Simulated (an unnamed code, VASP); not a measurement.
**Two plane-wave programs on BaTiO3**

File POSCAR:

```
BaTiO3
1.0
    3.9940382582      0.0000000000      0.0000000000
    0.0000000000      3.9940382582      0.0000000000
    0.0000000000      0.0000000000      4.0539488321
Ba Ti O
1 1 3
Direct
    0.5000000000      0.5000000000      0.5000000000
    0.0000000000      0.0000000000      0.0000000000
    0.5000000000      0.0000000000      0.0000000000
    0.0000000000      0.5000000000      0.0000000000
    0.0000000000      0.0000000000      0.5000000000
```

Contents of INCAR.step1:

```
SYSTEM = BaTiO3
ALGO = Normal
EDIFF = 1E-4
ENCUT = 520
GGA = PE
ISMEAR = 0
LASPH = .True.
LCHARG = .False.
LREAL = .False.
LWAVE = .True.
NBANDS = 28
NELM = 60
PREC = Accurate
SIGMA = 0.05
```

File INCAR.step2:

```
SYSTEM = BaTiO3
ALGO = Normal
EDIFF = 1E-7
ENCUT = 520
ISIF = 2
ISMEAR = 0
ISTART = 1
LASPH = .True.
LCHARG = .True.
LELF = .True.
LMIXTAU = .True.
LREAL = .False.
LVHAR = .True.
LWAVE = .False.
METAGGA = R2SCAN
NBANDS = 28
NELM = 60
PREC = Accurate
SIGMA = 0.05
```

The input KPOINTS:

```
k-points
0
Gamma
  8 8 8
  0 0 0
```

Input for the unnamed code:

```yaml
crystal:
  lattice:
    - [3.9940382582, 0.0, 0.0]
    - [0.0, 3.9940382582, 0.0]
    - [0.0, 0.0, 4.0539488321]
  atoms:
    - { symbol: Ba, position: [0.5, 0.5, 0.5] }
    - { symbol: Ti, position: [0.0, 0.0, 0.0] }
    - { symbol: O, position: [0.5, 0.0, 0.0] }
    - { symbol: O, position: [0.0, 0.5, 0.0] }
    - { symbol: O, position: [0.0, 0.0, 0.5] }
basis:
  ecutwfc: 500
kpoints:
  mp_grid: { grid: [8, 8, 8] }
hamiltonian:
  xc: r2scan
scf:
  occupations: { method: gaussian, width: 0.05 }
output:
  forces: true
  stress: true
  eigenvalues: true
```

Change from the starting cell: strain +0.0150 x Voigt [0, 0, 1, 0, 0, 0], atoms carried along.

Alike in both runs: task single point; functional r2SCAN; k mesh 8 × 8 × 8; occupations gaussian, width 0.05 eV; no spin polarisation.

|  | VASP | unnamed code |
| --- | --- | --- |
| version | VASP 6.6.1 | unnamed code |
| potentials or method | VASP PAW PBE potentials, release 64 (Ba_sv, Ti_sv, O) | scalar-relativistic, plane waves, PAW |
| plane-wave cutoff (eV) | 520 | 500 |
| valence electrons in the cell | 40 | 40 |

|  | VASP | unnamed code | unnamed code less VASP |
| --- | --- | --- | --- |
| gap on the k mesh at the Fermi level (eV) | 2.09 | 2.11 | +0.020 |
| least direct gap on the mesh (eV) | 2.26 | 2.25 | -0.019 |
| pressure (GPa) | -0.7 | -2.6 | -1.88 |
| traceless stress, the component that is largest in VASP (GPa) | -1.90 | -1.83 | +0.070 |

VASP's potentials were made for PBE, not for r2SCAN. The functional is the same, so the differences come from potentials, cutoffs and numerics.

Neither program's run includes spin-orbit coupling.

Time and hardware:

|  | unnamed code | VASP |
| --- | --- | --- |
| wall time | 22 s | not given |
| run on | 1 thread | 1 core |
| processor | AMD EPYC (Zen 3) | Intel Xeon Platinum 8559C (Emerald Rapids) |
| launch command | `dft run input.yaml --threads 1 --pin off --max-ram 2560MiB --backend cpu --events-out ev --progress --plain --runs-dir out` | `mpirun -np 1 vasp_std > vasp.out` |

Each run was timed once on a shared host, so it is rough. A run may also have computed things that aren't shown. The unnamed code was a development build. These times show the scale of the cost.
